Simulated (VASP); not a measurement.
Set up this calculation in VASP 6.6.1, as the native input.

| Item | Value |
| --- | --- |
| Task | single point |
| Functional | PBE |
| Potentials or basis | VASP PAW PBE potentials, release 64 (Li_sv, Mo_sv) |
| Cutoff | 650 eV |
| k mesh | 13 × 13 × 13 |
| Occupations | fermi-dirac, width 0.1 eV |
| Spin | no spin polarisation |
| Dipole correction | no |
| k mesh for the DOS | 20 × 20 × 20 |
| Occupations for the DOS | tetrahedron |
| Further INCAR settings | ALGO = Normal; EDIFF = 1e-06; NBANDS = 16 |

Crystal: LiMo.

```
CELL_PARAMETERS angstrom
0.00000 2.14763 2.14763
2.14763 0.00000 2.14763
2.14763 2.14763 0.00000
ATOMIC_POSITIONS crystal
Li 0.00000 0.00000 0.00000
Mo 0.50000 0.50000 0.50000
```

These files were run (other wordings do the same):

POSCAR

```
LiMo
1.0
    0.0000000000      2.1476280000      2.1476280000
    2.1476280000      0.0000000000      2.1476280000
    2.1476280000      2.1476280000      0.0000000000
Li Mo
1 1
Direct
    0.0000000000      0.0000000000      0.0000000000
    0.5000000000      0.5000000000      0.5000000000
```

INCAR.step1

```
SYSTEM = LiMo
  ALGO = Normal
  EDIFF = 1E-6
  ENCUT = 650
  GGA = PE
  GGA_COMPAT = .FALSE.
  ISIF = 2
  ISMEAR = -1
  LASPH = .TRUE.
  LCHARG = .TRUE.
  LMAXMIX = 4
  LORBIT = 11
  LREAL = .FALSE.
  LWAVE = .FALSE.
  NBANDS = 16
  NEDOS = 2001
  NELM = 120
  PREC = Accurate
  SIGMA = 0.1
```

KPOINTS.step1

```
k-points
0
G
  13 13 13
  0 0 0
```

INCAR.step2

```
SYSTEM = LiMo
  ALGO = Normal
  EDIFF = 1E-6
  ENCUT = 650
  GGA = PE
  GGA_COMPAT = .FALSE.
  ICHARG = 11
  ISIF = 2
  ISMEAR = -5
  LASPH = .TRUE.
  LCHARG = .FALSE.
  LMAXMIX = 4
  LORBIT = 11
  LREAL = .FALSE.
  LWAVE = .FALSE.
  NBANDS = 16
  NEDOS = 1001
  NELM = 120
  PREC = Accurate
  SIGMA = 0.1
```

KPOINTS.step2

```
k-points
0
G
  20 20 20
  0 0 0
```

Potentials or basis: VASP PAW PBE potentials, release 64 (Li_sv, Mo_sv).

Command:

```console
$ cat potpaw_PBE.64/Li_sv/POTCAR potpaw_PBE.64/Mo_sv/POTCAR > POTCAR
$ cp INCAR.step1 INCAR
$ cp KPOINTS.step1 KPOINTS
$ mpirun -np 1 vasp_std > vasp.out
$ cp INCAR.step2 INCAR
$ cp KPOINTS.step2 KPOINTS
$ mpirun -np 1 vasp_std > vasp.out
```

Results of the run:

The valence electrons inside the program's atomic spheres are Li 2.54; Mo 12.76.

It took 100 s on 1 thread of Intel(R) Xeon(R) Processor (Emerald Rapids), with other jobs on the host, peak memory 0.23 GiB.
